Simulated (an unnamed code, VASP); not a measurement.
## Two plane-wave programs on Be3ZnSe4

```
Be Zn Se
1.0
     3.76505    2.17375    3.06754
    -3.76505    2.17375    3.06754
     0.00000   -4.34751    3.06754
Be Zn Se
3 1 4
Direct
  0.98239 0.48207 0.98239
  0.98239 0.98239 0.48207
  0.48207 0.98239 0.98239
  0.48314 0.48314 0.48314
  0.74527 0.21908 0.74527
  0.74527 0.74527 0.21908
  0.21908 0.74527 0.74527
  0.21974 0.21974 0.21974
```

Alike in both runs: functional PBE; k mesh 3 × 3 × 3; occupations gaussian, width 0.15 eV; no spin polarisation.

The unnamed code relaxed the structure, and its values are those at the end. VASP's run is a single point on that final structure, the one shown.

|  | VASP | unnamed code |
| --- | --- | --- |
| version | VASP 6.6.1 | unnamed code |
| potentials or method | VASP PAW PBE potentials, release 64 (Be, Zn, Se) | scalar-relativistic, plane waves, PAW |
| plane-wave cutoff (eV) | 600 | 420 |
| valence electrons in the cell | 42 | 82 |

```csv
,VASP,unnamed code,unnamed code less VASP
gap on the k mesh at the Fermi level (eV),2.73,2.74,+0.008
least direct gap on the mesh (eV),2.73,2.74,+0.008
pressure (GPa),0.2,0.0,-0.19
rms of the force components (eV/Å),0.004,0.008,+0.0037
```

With one functional, cell and mesh, what is left measures potentials, basis and numerics. VASP's potentials hold 42 valence electrons a cell and the unnamed code's 82, so a difference there can come from the potentials and not from the codes.

How long it took:

- unnamed code: 24 s of wall time on 1 thread of an Intel Xeon 6975P-C (Granite Rapids), started by `dft run input.yaml --threads 1 --pin off --max-ram 2560MiB --backend cpu --events-out ev --progress --plain --runs-dir out`.

Each time is that of a single run on a host shared with other jobs, which can slow it. The unnamed code's time covers its whole relaxation, of 8 steps. The unnamed code was a development build.
